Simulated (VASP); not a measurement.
ZrS2:

```
CELL_PARAMETERS angstrom
3.75266 0.00000 0.00000
-1.87633 3.18212 0.00000
0.00000 0.00000 5.85686
ATOMIC_POSITIONS crystal
Zr 0.00000 0.00000 0.00000
S 0.33477 0.66954 0.24332
S 0.66523 0.33046 0.75668
```

This cell differs from its parent crystal: uniaxial x strain +2.1%.

Base run:

```yaml
Program: VASP 6.6.1
Functional: r2SCAN
Potentials_or_basis: VASP PAW PBE potentials, release 64 (Zr_sv, S)
Cutoff: 550 eV
k_mesh: 12 × 12 × 4
Occupations: gaussian, width 0.01 eV
Spin: no spin polarisation
```

Its results: band gap on the k mesh 1.23 eV (least direct gap 1.69 eV); pressure -0.4 GPa; largest force 0.038 eV/Å.

Q: The run is repeated on the same cell with these changes: functional from r2SCAN to PBE; cutoff from 550 eV to 500 eV; occupations from gaussian, width 0.01 eV to fermi-dirac, width 0.02 eV. What comes out?

A: Band gap on the k mesh 0.93 eV (least direct gap 1.39 eV); pressure 0.1 GPa; largest force 0.034 eV/Å.

Caveats: the PAW data sets were made with another functional, which shifts forces and pressure a little (at least some runs); this functional lacks dispersion, which binds layers or chains, so the pressure and a relaxed spacing across them are unreliable (at least some runs).

A k mesh can miss the band edges.

Wall time of the runs with 3 atoms in the input: PBE single point, 4.4 min; r2SCAN single point, 19 min. They ran on one MPI rank of virtual AMD Turin. Launch command: `mpirun -np 1 vasp_std > vasp.out`. Each time covers all that its run computed. The hosts were shared, so the times are rough.
